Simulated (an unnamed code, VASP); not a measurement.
One calculation of Cu, two programs

```
Cu
1.0
     2.56598    0.00000    0.00000
     1.28299    2.22220    0.00000
     0.00000    0.00000   28.57067
Cu
7
Direct
  0.00000 0.00000 0.28038
  0.33333 0.33333 0.35312
  0.66667 0.66667 0.42646
  0.00000 0.00000 0.50000
  0.33333 0.33333 0.57354
  0.66667 0.66667 0.64688
  0.00000 0.00000 0.71962
```

Alike in both runs: functional PBE; k mesh 15 × 15 × 1; no spin polarisation.

The unnamed code relaxed the structure, and its values are those at the end. VASP's run is a single point on that final structure, the one shown.

```csv
,VASP,unnamed code
version,VASP 6.6.1,unnamed code
potentials or method,"VASP PAW PBE potentials, release 64 (Cu)","plane-wave PAW, scalar-relativistic"
plane-wave cutoff (eV),520,420
occupations,"methfessel-paxton of order 1, width 0.1 eV","cold, width 0.1 eV"
valence electrons in the cell,77,133
```

VASP gave:

```
rms of the force components (eV/Å)         : 0.010
work function, face that differs most (eV) : 4.77
```

Q: Estimate the unnamed code's values.

A: rms of the force components (eV/Å): 0.000; work function, face that differs most (eV): 4.78.

VASP's potentials hold 77 valence electrons a cell and the unnamed code's 133, so a difference there can come from the potentials and not from the codes.

Cost of the runs:

|  | unnamed code | VASP |
| --- | --- | --- |
| wall time | 55 s | not given |
| run on | 2 threads | 1 core |
| processor | Intel Xeon at 2.6 GHz (Ice Lake) | Intel Xeon Platinum 8259CL (Skylake/Cascade Lake) |
| launch command | `dft run input.yaml --threads 2 --pin off --max-ram 4096MiB --backend cpu --events-out ev --progress --plain --runs-dir out` | `mpirun -np 1 vasp_std > vasp.out` |

Each run was timed once on a shared host, so it is rough. The unnamed code's time covers its whole relaxation, of 3 steps. The unnamed code was a development build. These times show the scale of the cost.
